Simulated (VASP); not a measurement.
Set up this calculation in VASP 6.6.1, as the native input.

```
Task                   : single point
Functional             : r2SCAN
Potentials or basis    : VASP PAW PBE potentials, release 64 (Os, Na_pv)
Cutoff                 : 660 eV
k mesh                 : 12 × 12 × 12
Occupations            : methfessel-paxton, width 0.2725 eV
Spin                   : no spin polarisation
Dipole correction      : no
Further INCAR settings : ALGO = Normal; EDIFF = 1e-06; NBANDS = 14
```

The system is NaOs.

```
Os Na
1.0
     0.00000    2.39728    2.39728
     2.39728    0.00000    2.39728
     2.39728    2.39728    0.00000
Os Na
1 1
Cartesian
  0.0000 0.0000 0.0000
  2.3973 2.3973 2.3973
```

These files were run (other wordings do the same):

POSCAR

```
NaOs
1.0
    0.0000000000      2.3972772300      2.3972772300
    2.3972772300      0.0000000000      2.3972772300
    2.3972772300      2.3972772300      0.0000000000
Os Na
1 1
Direct
    0.0000000000      0.0000000000      0.0000000000
    0.5000000000      0.5000000000      0.5000000000
```

INCAR.step1

```
PREC = Accurate ; ENCUT = 660
ISMEAR = 1 ; SIGMA = 0.2725
LREAL = False ; LASPH = True
NELM = 120 ; NBANDS = 14
GGA = PE ; ALGO = Normal
EDIFF = 1E-5 ; LWAVE = True
LCHARG = False ; GGA_COMPAT = False
```

INCAR.step2

```
PREC = Accurate ; ENCUT = 660
EDIFF = 1E-6 ; ISMEAR = 1
SIGMA = 0.2725 ; LREAL = False
LASPH = True ; NELM = 120
ALGO = Normal ; ISIF = 2
LWAVE = False ; LCHARG = False
METAGGA = R2SCAN ; LMIXTAU = True
NBANDS = 14 ; ISTART = 1
GGA_COMPAT = False
```

KPOINTS

```
regular mesh
0
Gamma
  12 12 12
```

Potentials or basis: VASP PAW PBE potentials, release 64 (Os, Na_pv).

Launch:

```bash
$ cat potpaw_PBE.64/Os/POTCAR potpaw_PBE.64/Na_pv/POTCAR > POTCAR
$ cp INCAR.step1 INCAR
$ mpirun -np 1 vasp_std > vasp.out
$ cp INCAR.step2 INCAR
$ mpirun -np 1 vasp_std > vasp.out
```

It gave:

```yaml
Pressure: 36.1 GPa
Band_gap_on_the_k_mesh: zero (an odd number of electrons rules out a gap without spin polarisation)
```

Caveat: the cell stands under pressure; the PAW data sets were made with another functional, which shifts forces and pressure a little; spin-orbit coupling is left out, which moves the levels of the heavy elements.

Run time: 110 s on 1 thread of Intel(R) Xeon(R) Processor (Emerald Rapids), on a shared host, peak memory 0.2 GiB.
